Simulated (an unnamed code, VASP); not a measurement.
One calculation of Al16Cu, two programs

Contents of INCAR:

```
SYSTEM = Al16Cu
PREC = Accurate
ENCUT = 520
EDIFF = 1E-7
ISMEAR = 0
SIGMA = 0.1
LREAL = Auto
LASPH = .True.
NELM = 100
ALGO = Normal
ISIF = 2
LWAVE = .False.
LCHARG = .False.
LDIPOL = .True.
IDIPOL = 3
DIPOL = 0.5 0.5 0.302
GGA = PE
IVDW = 12
NBANDS = 44
```

KPOINTS

```
Automatic mesh
0
Gamma
  5 4 1
  0 0 0
```

POSCAR

```
Al16Cu
1.0
    5.6314608543      0.0000000000      0.0000000000
    0.0000000000      7.9640883162      0.0000000000
    0.0000000000      0.0000000000     21.3288851192
Al Cu
16 1
Direct
    0.2500000000      0.2500000000      0.1875391038
    0.2500000000      0.7500000000      0.1875391038
    0.7500000000      0.2500000000      0.1875391038
    0.7500000000      0.7500000000      0.1875391038
    0.0000000000      0.0000000000      0.2535465489
    0.0000000000      0.5000000000      0.2535465489
    0.5000000000      0.0000000000      0.2535465489
    0.5000000000      0.5000000000      0.2535465489
    0.2500000000      0.2500000000      0.3225569796
    0.2500000000      0.7500000000      0.3225569796
    0.7500000000      0.2500000000      0.3225569796
    0.7500000000      0.7500000000      0.3225569796
    0.0000000000      0.0000000000      0.3858094351
    0.0000000000      0.5000000000      0.3858094351
    0.5000000000      0.0000000000      0.3858094351
    0.5000000000      0.5000000000      0.3858094351
    0.1250000000      0.1250000000      0.5311522405
```

Input for the unnamed code:

```yaml
crystal:
  lattice:
    - [5.6314608543, 0.0, 0.0]
    - [0.0, 7.9640883162, 0.0]
    - [0.0, 0.0, 21.3288851192]
  atoms:
    - { symbol: Al, position: [0.25, 0.25, 0.1875391038] }
    - { symbol: Al, position: [0.25, 0.75, 0.1875391038] }
    - { symbol: Al, position: [0.75, 0.25, 0.1875391038] }
    - { symbol: Al, position: [0.75, 0.75, 0.1875391038] }
    - { symbol: Al, position: [0.0, 0.0, 0.2535465489] }
    - { symbol: Al, position: [0.0, 0.5, 0.2535465489] }
    - { symbol: Al, position: [0.5, 0.0, 0.2535465489] }
    - { symbol: Al, position: [0.5, 0.5, 0.2535465489] }
    - { symbol: Al, position: [0.25, 0.25, 0.3225569796] }
    - { symbol: Al, position: [0.25, 0.75, 0.3225569796] }
    - { symbol: Al, position: [0.75, 0.25, 0.3225569796] }
    - { symbol: Al, position: [0.75, 0.75, 0.3225569796] }
    - { symbol: Al, position: [0.0, 0.0, 0.3858094351] }
    - { symbol: Al, position: [0.0, 0.5, 0.3858094351] }
    - { symbol: Al, position: [0.5, 0.0, 0.3858094351] }
    - { symbol: Al, position: [0.5, 0.5, 0.3858094351] }
    - { symbol: Cu, position: [0.125, 0.125, 0.5311522405] }
basis:
  ecutwfc: 420
kpoints:
  mp_grid: { grid: [5, 4, 1] }
hamiltonian:
  xc: pbe
  pseudopotentials: { kind: paw, paw: { folder: soft_1 } }
  dispersion: d3bj
scf:
  occupations: { method: gaussian, width: 0.1 }
output:
  forces: true
  eigenvalues: true
  write_density: true
  write_potential: true
  elf: true
  volumetric_format: npy
efield:
  axis: 3
  dipole_correction: true
  ramp_width: 0.04
```

Alike in both runs: task single point; functional PBE; dispersion D3(BJ); k mesh 5 × 4 × 1; occupations gaussian, width 0.1 eV; no spin polarisation.

```csv
,VASP,unnamed code
version,VASP 6.6.1,unnamed code
potentials or method,"VASP PAW PBE potentials, release 64 (Al, Cu)","scalar-relativistic, plane waves, PAW"
plane-wave cutoff (eV),520,420
valence electrons in the cell,59,67
```

|  | VASP | unnamed code | unnamed code less VASP |
| --- | --- | --- | --- |
| gap on the k mesh at the Fermi level (eV) | none | none | - |
| rms of the force components (eV/Å) | 0.205 | 0.206 | +0.0011 |

Atom by atom the forces differ by 0.002 eV/Å (rms over components). A gap of «none» marks a metal or a gap that the smearing closes. VASP's potentials hold 59 valence electrons a cell and the unnamed code's 67, so a difference there can come from the potentials and not from the codes. The unnamed code's warnings: xc potential rough in thin density.

Run times:

|  | unnamed code | VASP |
| --- | --- | --- |
| wall time | 77 s | not given |
| run on | 1 thread | 1 core |
| processor | Arm Neoverse V2 | Intel Xeon 6975P-C (Granite Rapids) |
| launch command | `dft run input.yaml --threads 1 --pin off --max-ram 3072MiB --backend cpu --events-out ev --progress --plain --runs-dir out` | `mpirun -np 1 vasp_std > vasp.out` |

Each run was timed once on a shared host, so it is rough. A time includes anything else that the run computed. The unnamed code was a development build.
